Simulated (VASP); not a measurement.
Input of a VASP 6.6.1 run:

The input INCAR:

```
SYSTEM = H
PREC = Accurate
ENCUT = 520
EDIFF = 1E-6
ISMEAR = 0
SIGMA = 0.05
LREAL = .False.
LASPH = .True.
NELM = 150
ALGO = Normal
ISIF = 2
LWAVE = .False.
LCHARG = .True.
ISPIN = 2
MAGMOM = 1.05 1.05
LORBIT = 11
GGA = PE
LELF = .True.
LVHAR = .True.
NBANDS = 12
```

Contents of KPOINTS:

```
Automatic mesh
0
Gamma
  6 6 6
  0 0 0
```

POSCAR

```
H
1.0
    5.8315000000      0.0000000000      0.0000000000
   -2.9157500000      5.0502271422      0.0000000000
    0.0000000000      0.0000000000      4.2092000000
H
2
Direct
    0.3333333333      0.6666666667      0.2500000000
    0.6666666667      0.3333333333      0.7500000000
```

Potentials or basis: VASP PAW PBE potentials, release 64 (H).

Run with:

```sh
$ cat potpaw_PBE.64/H/POTCAR > POTCAR
$ mpirun -np 1 vasp_std > vasp.out
```

Predict the net moment.

2.00 μB per cell.

Predict the site moments.

H +0.38 μB.

Estimate the band gap on the k mesh.

6.79 eV (least direct gap 7.16 eV).

What does it give for the pressure?

0.0 GPa.

Caveat: the nearest neighbours stand farther apart than a usual bond. A k mesh can miss the band edges.

The PBE single point behind this (2 atoms in its input) took 92 s of wall time on one MPI rank of AMD EPYC 9755. The host was shared with other jobs.
